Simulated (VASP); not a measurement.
CoW3: single point with PBE

The system is CoW3.

```
Co W
1.0
     3.74435    0.00000    0.00000
     0.00000    3.74435    0.00000
     0.00000    0.00000    3.74435
Co W
1 3
Direct
  0.00000 0.00000 0.00000
  0.00000 0.50000 0.50000
  0.50000 0.00000 0.50000
  0.50000 0.50000 0.00000
```

```yaml
Program: VASP 6.6.1
Task: single point
Functional: PBE
Potentials_or_basis: VASP PAW PBE potentials, release 64 (Co, W_sv)
Cutoff: 520 eV
k_mesh: 6 × 6 × 6
Occupations: fermi-dirac, width 0.1 eV
Spin: collinear spin, ferromagnetic start
Starting_moments: "[3.2, 0.0, 0.0, 0.0] μB"
Dipole_correction: no
Further_INCAR_settings: ALGO = Normal; EDIFF = 1e-06; NBANDS = 38
```

```
Pressure                                              : 44.9 GPa
Net moment                                            : 0.00 μB per cell
Valence electrons inside the program's atomic spheres : Co 8.59; W 12.39
```

Levels at points of the mesh, in eV from the Fermi level:
Spin up:
| k point | band 21 | band 22 | band 23 | band 24 | band 25 | band 26 | band 27 | band 28 | band 29 | band 30 |
| --- | --- | --- | --- | --- | --- | --- | --- | --- | --- | --- |
| (0.00, 0.00, 0.00) | -1.29 | -1.29 | 0.47 | 0.47 | 3.38 | 3.38 | 3.38 | 3.64 | 3.64 | 3.64 |
| (0.50, 0.00, 0.00) | -2.18 | -2.18 | -1.20 | 0.08 | 0.31 | 0.31 | 0.73 | 1.13 | 2.08 | 2.08 |
| (0.50, 0.50, 0.00) | -2.34 | -2.27 | -2.27 | -2.11 | -1.14 | 0.64 | 0.64 | 1.09 | 1.09 | 1.23 |
| (0.50, 0.50, 0.50) | -1.53 | -1.00 | -1.00 | -1.00 | 0.75 | 0.75 | 0.75 | 1.76 | 2.87 | 2.87 |
Spin down:
| k point | band 22 | band 23 | band 24 | band 25 | band 26 | band 27 | band 28 | band 29 |
| --- | --- | --- | --- | --- | --- | --- | --- | --- |
| (0.00, 0.00, 0.00) | -1.29 | 0.46 | 0.46 | 3.38 | 3.38 | 3.38 | 3.64 | 3.64 |
| (0.50, 0.00, 0.00) | -2.18 | -1.20 | 0.08 | 0.31 | 0.31 | 0.73 | 1.13 | 2.08 |
| (0.50, 0.50, 0.00) | -2.27 | -2.27 | -2.11 | -1.14 | 0.64 | 0.64 | 1.09 | 1.09 |
| (0.50, 0.50, 0.50) | -1.00 | -1.00 | -1.00 | 0.75 | 0.75 | 0.75 | 1.76 | 2.87 |

Run time: 87 s on 1 thread of Intel(R) Xeon(R) Platinum 8488C (Sapphire Rapids) (shared host), peak memory 0.2 GiB.

Caveat: the cell stands under pressure; the moments typed at the start vanished in this run; spin-orbit coupling is left out, which moves the levels of the heavy elements.
